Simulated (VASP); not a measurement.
SrO, 2 atoms in the cell. The structure is cubic, space group Fm-3m (No. 225). Conventional cell: a = 5.108 Å, b = 5.108 Å, c = 5.108 Å, α = 90.00°, β = 90.00°, γ = 90.00°. Within 3.4 Å of Sr (site symmetry m-3m) lie 6 O at 2.55 Å. O (site symmetry m-3m) has 6 Sr at 2.55 Å within 3.4 Å.  This cell differs from its parent crystal: strained cell.

* Program: VASP 6.6.1
* Task: single point
* Functional: r2SCAN
* Potentials or basis: VASP PAW PBE potentials, release 64 (Sr_sv, O)
* Cutoff: 660 eV
* k mesh: 6 × 6 × 6
* Occupations: gaussian, width 0.02 eV
* Spin: no spin polarisation
* Dipole correction: no
* Further INCAR settings: ALGO = Normal; EDIFF = 1e-06; NBANDS = 15

Potentials or basis: VASP PAW PBE potentials, release 64 (Sr_sv, O).

Launch:

```console
$ cat potpaw_PBE.64/Sr_sv/POTCAR potpaw_PBE.64/O/POTCAR > POTCAR
$ cp INCAR.step1 INCAR
$ mpirun -np 1 vasp_std > vasp.out
$ cp INCAR.step2 INCAR
$ mpirun -np 1 vasp_std > vasp.out
```

Hardware: 1 thread of Intel Xeon 8481C, on a shared host.

Q: How long does it take, and how much memory?

A: Wall time 37 s on 1 thread of Intel Xeon 8481C (shared host), peak memory 0.18 GiB. Counts: k points 16.
